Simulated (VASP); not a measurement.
## Ga2S: single point with PBE

Crystal: Ga2S.

```xyz
3
Lattice="3.2850 -1.9204 0.0106 3.2850 1.9204 0.0106 0.0054 0.0000 4.7424" Properties=species:S:1:pos:R:3 pbc="T T T"
Ga    2.1418    0.0000    1.4844
Ga    4.4336    0.0000    3.2791
S     0.0000    0.0000    0.0000
```

The cell was generated, and may not be a known phase.

```
Program             : VASP 6.6.1
Task                : single point
Functional          : PBE
Potentials or basis : VASP PAW PBE potentials, release 64 (Ga_d, S)
Cutoff              : 520 eV
k mesh              : 4 × 4 × 3
Occupations         : gaussian, width 0.15 eV
Spin                : no spin polarisation
```

- Pressure: 0.3 GPa
- Largest force: 0.056 eV/Å
- Band gap on the k mesh: zero (bands 16 and 17 overlap by 1.71 eV)

Forces in eV/Å, atoms in the order of the input:
```
Ga   0.054  0.000  0.015
Ga  -0.054  0.000 -0.015
S    0.000  0.000  0.000
```

Stress tensor (GPa, compression positive):
```
 0.48  0.00  0.24
 0.00 -0.01  0.00
 0.24  0.00  0.31
```

Levels at points of the mesh, in eV from the Fermi level:
```
           k point  band 12  band 13  band 14  band 15  band 16  band 17  band 18  band 19  band 20  band 21
(0.00, 0.00, 0.00)    -7.32    -6.32    -3.09    -2.99     0.68     1.73     2.09     2.11     6.24     6.77
(0.50, 0.00, 0.00)    -8.50    -4.46    -4.41    -4.17    -2.65    -0.97     2.80     3.22     4.41     4.53
(0.50, 0.50, 0.00)    -8.61    -4.32    -4.25    -4.24    -2.80    -1.04     2.94     3.02     4.41     4.54
```

Run time: 22 s on 1 thread of Intel(R) Xeon(R) Platinum 8259CL CPU @ 2.50GHz (Skylake/Cascade Lake), on a shared host, peak memory 0.17 GiB.

Caveat: the k points lie up to 0.47 Å⁻¹ apart, too coarse for converged energies and pressures of a metal.
